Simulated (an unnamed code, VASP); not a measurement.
**Two plane-wave programs on Ga3H5**

File INCAR:

```
PREC = Accurate
ENCUT = 520
EDIFF = 1E-6
ISMEAR = 0
SIGMA = 0.1
LREAL = F
LASPH = T
NELM = 100
ALGO = Normal
ISIF = 2
LWAVE = F
LCHARG = F
GGA = PE
NBANDS = 32
```

File KPOINTS:

```
regular mesh
0
Gamma
  6 6 4
```

The input POSCAR:

```
Ga3H5
1.0
    4.5315811100      0.0000000000      0.0000000000
   -2.2657905500      3.9244643600      0.0000000000
    0.0000000000      0.0000000000      6.1278892000
Ga H
3 5
Direct
    0.3333333300      0.6666666700      0.5000000000
    0.6666666700      0.3333333300      0.5000000000
    0.0000000000      0.0000000000      0.0000000000
    0.3333333300      0.6666666700      0.7780132000
    0.6666666700      0.3333333300      0.7780132000
    0.6666666700      0.3333333300      0.2219868000
    0.3333333300      0.6666666700      0.2219868000
    0.0000000000      0.0000000000      0.5000000000
```

Input for the unnamed code:

```yaml
crystal:
  lattice:
    - [4.53158111, 0.0, 0.0]
    - [-2.26579055, 3.92446436, 0.0]
    - [0.0, 0.0, 6.1278892]
  atoms:
    - { symbol: Ga, position: [0.33333333, 0.66666667, 0.5] }
    - { symbol: Ga, position: [0.66666667, 0.33333333, 0.5] }
    - { symbol: Ga, position: [0.0, 0.0, 0.0] }
    - { symbol: H, position: [0.33333333, 0.66666667, 0.7780132] }
    - { symbol: H, position: [0.66666667, 0.33333333, 0.7780132] }
    - { symbol: H, position: [0.66666667, 0.33333333, 0.2219868] }
    - { symbol: H, position: [0.33333333, 0.66666667, 0.2219868] }
    - { symbol: H, position: [0.0, 0.0, 0.5] }
basis:
  ecutwfc: 420
kpoints:
  mp_grid: { grid: [6, 6, 4] }
hamiltonian:
  xc: pbe
scf:
  occupations: { method: gaussian, width: 0.1 }
  lower_state_search: "off"
output:
  forces: true
  stress: true
  eigenvalues: true
```

Alike in both runs: task single point; functional PBE; k mesh 6 × 6 × 4; occupations gaussian, width 0.1 eV; no spin polarisation.

|  | VASP | unnamed code |
| --- | --- | --- |
| version | VASP 6.6.1 | unnamed code |
| potentials or method | VASP PAW PBE potentials, release 64 (Ga_d, H) | scalar-relativistic, plane waves, PAW |
| plane-wave cutoff (eV) | 520 | 420 |
| valence electrons in the cell | 44 | 44 |

```csv
,VASP,unnamed code,unnamed code less VASP
gap on the k mesh at the Fermi level (eV),none,none,-
pressure (GPa),-4.3,-4.2,+0.05
"traceless stress, the component that is largest in VASP (GPa)",-3.89,-3.87,+0.011
rms of the force components (eV/Å),0.161,0.162,+0.0010
```

Atom by atom the forces differ by 0.001 eV/Å (rms over components). A gap of «none» marks a metal or a gap that the smearing closes.

Run times:

|  | unnamed code | VASP |
| --- | --- | --- |
| wall time | 3.8 s | not given |
| run on | 1 thread | 1 core |
| processor | Intel Xeon at 2.8 GHz (Skylake/Cascade Lake) | Intel Xeon 6975P-C (Granite Rapids) |
| launch command | `dft run input.yaml --threads 1 --pin off --max-ram 2560MiB --backend cpu --events-out ev --progress --plain --runs-dir out` | `mpirun -np 1 vasp_std > vasp.out` |

Each run was timed once on a shared host, so it is rough. A time includes anything else that the run computed. The unnamed code was a development build. These times show the scale of the cost.
